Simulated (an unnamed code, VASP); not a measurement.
# Ti5Ge3: VASP beside the unnamed code

```
CELL_PARAMETERS angstrom
7.53700 0.00000 0.00000
-3.76850 6.52723 0.00000
0.00000 0.00000 5.22300
ATOMIC_POSITIONS crystal
Ti 0.33333 0.66667 0.00000
Ti 0.66667 0.33333 0.50000
Ti 0.66667 0.33333 0.00000
Ti 0.33333 0.66667 0.50000
Ti 0.23000 0.00000 0.25000
Ti 0.23000 0.23000 0.75000
Ti 0.00000 0.23000 0.25000
Ti 0.77000 0.00000 0.75000
Ti 0.77000 0.77000 0.25000
Ti 0.00000 0.77000 0.75000
Ge 0.60000 0.00000 0.25000
Ge 0.60000 0.60000 0.75000
Ge 0.00000 0.60000 0.25000
Ge 0.40000 0.00000 0.75000
Ge 0.40000 0.40000 0.25000
Ge 0.00000 0.40000 0.75000
```

Alike in both runs: task single point; functional r2SCAN; k mesh 3 × 3 × 4; occupations gaussian, width 0.1 eV; no spin polarisation.

|  | VASP | unnamed code |
| --- | --- | --- |
| version | VASP 6.6.1 | unnamed code |
| potentials or method | VASP PAW PBE potentials, release 64 (Ti_sv, Ge_d) | scalar-relativistic, plane waves, PAW |
| plane-wave cutoff (eV) | 550 | 500 |
| valence electrons in the cell | 204 | 204 |

|  | VASP | unnamed code | unnamed code less VASP |
| --- | --- | --- | --- |
| gap on the k mesh at the Fermi level (eV) | none | none | - |
| pressure (GPa) | -0.6 | -1.0 | -0.39 |
| traceless stress, the component that is largest in VASP (GPa) | -1.94 | -1.92 | +0.021 |
| rms of the force components (eV/Å) | 0.380 | 0.383 | +0.0022 |

VASP's potentials were made for PBE, not for r2SCAN. Atom by atom the forces differ by 0.002 eV/Å (rms over components). A gap of «none» marks a metal or a gap that the smearing closes. With one functional, cell and mesh, what is left measures potentials, basis and numerics.

Cost of the runs:

|  | VASP | unnamed code |
| --- | --- | --- |
| wall time | not given | 8.8 s |
| run on | 1 core | 4 threads |
| processor | Intel Xeon Platinum 8488C (Sapphire Rapids) | virtual AMD Turin (Zen 5) |
| launch command | `mpirun -np 1 vasp_std > vasp.out` | `dft run input.yaml --threads 4 --pin off --max-ram 10240MiB --backend cpu --events-out ev --progress --plain --runs-dir out` |

Each time is that of a single run on a host shared with other jobs, which can slow it. A time includes anything else that the run computed. The unnamed code was a development build. These times show the scale of the cost.
